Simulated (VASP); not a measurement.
# NiAgP3O9 in VASP: single point with PBEsol

Aim: the single point of NiAgP3O9 with PBEsol.

Program: VASP 6.6.1. These are calculated values, not measurements. Logs are shortened: lines on timing, memory, paths and dates and some standing lists are left out, and cuts for length are marked.

## Step 1: The cell of the first run

The cell holds a slab with vacuum, 14 atoms: a = 6.365 Å, b = 5.921 Å, c = 21.695 Å, α = 90.00°, β = 90.00°, γ = 106.39°.

## Step 2: Single point, PBEsol, collinear spin, zero start

Input file INCAR:

```
PREC     = Accurate       # precision mode
ENCUT    = 520            # plane-wave cutoff, eV
EDIFF    = 1E-7           # SCF threshold, eV
ISMEAR   = 0              # smearing method
SIGMA    = 0.0649         # smearing width, eV
LREAL    = F              # projectors in reciprocal space
LASPH    = T              # aspherical terms in the spheres
NELM     = 150            # most SCF steps
ALGO     = Normal         # electronic algorithm
ISIF     = 2              # what is computed and relaxed
LWAVE    = F              # write WAVECAR
LCHARG   = T              # write CHGCAR
ISPIN    = 2              # spin polarisation
MAGMOM   = 0 0 0 0 0 0 0 0 0 0 0 0 0 0 # initial moments
LORBIT   = 11             # projections on sites
LMAXMIX  = 4              # l up to which the mixer works
LDIPOL   = T            
IDIPOL   = 3            
DIPOL    = 0.5 0.5 0.495
GGA      = PS             # functional
LELF     = T              # ELF
LVHAR    = T            
LVACPOTAV= T            
NBANDS   = 62             # bands
```

Input file KPOINTS:

```
Automatic mesh
0
Gamma
  3 3 1
  0.5 0 0
```

Input file POSCAR:

```
NiAgP3O9
1.0
   -6.3651610000      0.0000000000      0.0000000000
    1.6703890000      5.6800510000      0.0000000000
    0.0000000000      0.0000000000    -21.6945090700
O P Ag Ni
9 3 1 1
Direct
    0.3711600000      0.6349070000      0.4592744300
    0.5934390000      0.3225110000      0.4822245800
    0.2089700000      0.2598460000      0.5396875600
    0.2972930000      0.8686830000      0.5499321100
    0.9435060000      0.6422000000      0.4835233200
    0.7961880000      0.5634720000      0.3918042100
    0.2314310000      0.9981280000      0.4386868500
    0.9757430000      0.2884100000      0.4276391600
    0.9342210000      0.9119190000      0.6081957900
    0.1992330000      0.7553140000      0.4813504200
    0.8434710000      0.4526460000      0.4500783800
    0.1780370000      0.0333550000      0.5788948500
    0.5910560000      0.6009870000      0.5845086900
    0.2774630000      0.3207840000      0.4595900300
```

Potentials or basis: VASP PAW PBE potentials, release 64 (O, P, Ag, Ni).

Launch:

```sh
> cat potpaw_PBE.64/O/POTCAR potpaw_PBE.64/P/POTCAR potpaw_PBE.64/Ag/POTCAR potpaw_PBE.64/Ni/POTCAR > POTCAR
> mpirun -np 1 vasp_std > vasp.out
```

OUTCAR:

```text
PREC = Accurate
   ENCUT = 520
   EDIFF = 1E-7
   ISMEAR = 0
   LREAL = F
   LASPH = T
   NELM = 150
   ISIF = 2
   ISPIN = 2
   LORBIT = 11
   GGA = PS

 ion  position               nearest neighbor table
   1  0.371  0.635  0.459-  10 1.54  14 1.79
   2  0.593  0.323  0.482-  11 1.71  14 2.07  13 2.77
   3  0.209  0.260  0.540-  12 1.55  14 1.80
   4  0.297  0.869  0.550-  12 1.53  10 1.68
   5  0.944  0.642  0.484-  11 1.34  10 1.58
   6  0.796  0.563  0.392-  11 1.49
   7  0.231  0.998  0.439-  10 1.67  14 1.90
   8  0.976  0.288  0.428-  11 1.53  14 2.00
   9  0.934  0.912  0.608-  12 1.64  13 2.48
  10  0.199  0.755  0.481-   1 1.54   5 1.58   7 1.67   4 1.68  11 2.55  12 2.71  14 2.80
  11  0.843  0.453  0.450-   5 1.34   6 1.49   8 1.53   2 1.71  10 2.55
  12  0.178  0.033  0.579-   4 1.53   3 1.55   9 1.64  10 2.71
  13  0.591  0.601  0.585-   9 2.48   2 2.77
  14  0.277  0.321  0.460-   1 1.79   3 1.80   7 1.90   8 2.00   2 2.07  10 2.80

  Warning from LATTYP: Monoclinic adjustment (A1->A3, A2->A1, A3->A2)!
  LATTYP: Found a simple monoclinic cell.
 ALAT       =     5.9205725039
 B/A-ratio  =     3.6642586601
 C/A-ratio  =     1.0750921462
 COS(beta)  =    -0.2821330199

  Lattice vectors:

 A1 = (   1.6703890000,   5.6800510000,   0.0000000000)
 A2 = (   0.0000000000,   0.0000000000, -21.6945090700)
 A3 = (  -6.3651610000,   0.0000000000,   0.0000000000)

Analysis of symmetry for initial positions (statically):
=====================================================================
 Subroutine PRICEL returns:
 Original cell was already a primitive cell.

 Routine SETGRP: Setting up the symmetry group for a
 simple monoclinic supercell.

 Subroutine GETGRP returns: Found  1 space group operations
 (whereof  1 operations were pure point group operations)
 out of a pool of  4 trial point group operations.

The static configuration has the point symmetry C_1 .

Analysis of symmetry for dynamics (positions and initial velocities):
=====================================================================
 Subroutine PRICEL returns:
 Original cell was already a primitive cell.

 Routine SETGRP: Setting up the symmetry group for a
 simple monoclinic supercell.

[... 189 lines left out ...]
      2     -27.9998      1.00000
      3     -25.6331      1.00000
      4     -24.9526      1.00000
      5     -24.2300      1.00000
      6     -22.9919      1.00000
[... 289 lines left out ...]
     56       1.8093      0.00000
     57       2.1919      0.00000
 Fermi energy:        -4.2267933104

 spin component 2

 k-point     1 :       0.1667   -0.0000    0.0000
  band No.  band energies     occupation
      1     -30.1993      1.00000
      2     -27.9998      1.00000
      3     -25.6331      1.00000
      4     -24.9525      1.00000
      5     -24.2301      1.00000
      6     -22.9919      1.00000
[... 289 lines left out ...]
     56       1.8076      0.00000
     57       2.1908      0.00000
 [bands above 57 left out]

------------------------ aborting loop because EDIFF is reached ----------------------------------------

  FORCE on cell =-STRESS in cart. coord.  units (eV):
  Direction    XX          YY          ZZ          XY          YZ          ZX
  --------------------------------------------------------------------------------------
  -------------------------------------------------------------------------------------
  Total      -12.2242148     11.9351520     10.3862505      1.7602514    -16.6515453      5.4083103
  in kB      -24.9700895     24.3796283     21.2157271      3.5956204    -34.0136838     11.0474166
  external PRESSURE =       6.8750886 kB  Pullay stress =       0.0000000 kB

 VOLUME and BASIS-vectors are now :
 -----------------------------------------------------------------------------
  energy-cutoff  :      520.00
  volume of cell :      784.35
      direct lattice vectors                 reciprocal lattice vectors
    -6.365161000  0.000000000  0.000000000    -0.157105217  0.046201491  0.000000000
     1.670389000  5.680051000  0.000000000     0.000000000  0.176054757  0.000000000
     0.000000000  0.000000000-21.694509070     0.000000000  0.000000000 -0.046094613

 POSITION                                       TOTAL-FORCE (eV/Angst)
 -----------------------------------------------------------------------------------
     -1.30195      3.60630     -9.96373         2.113034      0.645680     -0.752747
     -3.23862      1.83188    -10.46163        -2.538331      1.294998     -0.484482
     -0.89608      1.47594    -11.70826        -0.200253     -0.090705     -1.536964
     -0.44128      4.93416    -11.93051        -0.871716     -3.097997      1.750745
     -4.93284      3.64773    -10.48980        -5.986148     13.056122    -12.506685
     -4.12665      3.20055     -8.50000         0.718078     -0.162123      1.392242
      0.19417      5.66942     -9.51710        -0.091094     -3.511283     -2.459230
     -5.72900      1.63818     -9.27742        -1.875615      0.066850     -1.931979
     -4.42321      5.17975    -13.19451        -2.807657      0.619833      2.149803
     -0.00648      4.29022    -10.44266        -3.058379      7.592685      3.972993
     -4.61273      2.57105     -9.76423        10.420528    -15.447810     12.495960
     -1.07752      0.18946    -12.55884         5.790626      1.832179     -5.002084
     -2.75828      3.41364    -12.68063        -0.592267      0.063718      0.610904
     -1.23026      1.82207     -9.97058        -1.020807     -2.862147      2.301523
 -----------------------------------------------------------------------------------
    total drift:                               -0.002257      0.000917      0.000594

  FREE ENERGIE OF THE ION-ELECTRON SYSTEM (eV)
  ---------------------------------------------------
  free  energy   TOTEN  =       -86.9879212602 eV

  energy  without entropy=      -86.9879212302  energy(sigma->0) =      -86.98792125

 vacuum level on the upper side and lower side of the slab         0.746         3.768

 total charge

# of ion       s       p       d       tot
------------------------------------------
    1        1.589   3.482   0.000   5.071
    2        1.565   3.375   0.000   4.940
    3        1.591   3.481   0.000   5.073
    4        1.587   3.598   0.000   5.185
    5        1.615   3.857   0.000   5.472
    6        1.591   3.478   0.000   5.069
    7        1.570   3.398   0.000   4.968
    8        1.588   3.449   0.000   5.038
    9        1.578   3.352   0.000   4.930
   10        0.919   1.391   0.000   2.310
   11        0.962   1.686   0.000   2.648
   12        0.991   1.411   0.000   2.402
   13        0.148   0.054   9.385   9.587
   14        0.417   0.585   8.281   9.282
--------------------------------------------------
tot         17.713  36.597  17.666  71.975

 magnetization (x)

# of ion       s       p       d       tot
------------------------------------------
    1        0.000   0.000   0.000   0.000
    2        0.000  -0.000   0.000  -0.000
    3       -0.000   0.000   0.000   0.000
    4        0.000   0.000   0.000   0.000
    5        0.000  -0.000   0.000  -0.000
    6       -0.000  -0.000   0.000  -0.000
    7        0.000  -0.000   0.000  -0.000
    8        0.000  -0.000   0.000  -0.000
    9        0.000   0.000   0.000   0.000
   10        0.000   0.000   0.000   0.000
   11        0.000   0.000   0.000   0.000
   12        0.000   0.000   0.000   0.000
   13        0.000   0.000   0.000   0.000
   14        0.000  -0.000   0.000   0.000
--------------------------------------------------
tot          0.000  -0.000   0.000  -0.000
```

stdout:

```text
POSCAR found type information on POSCAR O P AgNi
 POSCAR found :  4 types and      14 ions
 scaLAPACK will be used
 -----------------------------------------------------------------------------
[... 23 lines left out ...]
|     Did not find any points to average over, which means that no vacuum     |
|     field-free region was found. Please increase the size of  your cell     |
|     in the dimension of the dipole correction to obtain accurate            |
|     workfunction values.                                                    |
|                                                                             |
 -----------------------------------------------------------------------------
```

It took 22 min on 1 thread of Intel Xeon 6975P-C (Granite Rapids), shared host; peak memory 1.3 GiB.

What came out:

| Item | Value |
| --- | --- |
| Free energy | -86.9879 eV |
| Largest force | 22.436 eV/Å |
| Band gap on the k mesh | 0.48 eV |
| Net moment | 0.00 μB per cell |
| Valence electrons inside the program's atomic spheres | O 5.07, 4.94, 5.18, 5.47, 4.97, 5.04, 4.93 (each value once); P 2.31, 2.65, 2.40; Ag 9.59; Ni 9.28 |

Forces in eV/Å, atoms in the order of the input:
```
O     2.113   0.646  -0.753
O    -2.538   1.295  -0.484
O    -0.200  -0.091  -1.537
O    -0.872  -3.098   1.751
O    -5.986  13.056 -12.507
O     0.718  -0.162   1.392
O    -0.091  -3.511  -2.459
O    -1.876   0.067  -1.932
O    -2.808   0.620   2.150
P    -3.058   7.593   3.973
P    10.421 -15.448  12.496
P     5.791   1.832  -5.002
Ag   -0.592   0.064   0.611
Ni   -1.021  -2.862   2.302
```

Caveat: the PAW data sets were made with another functional, which shifts forces and pressure a little.
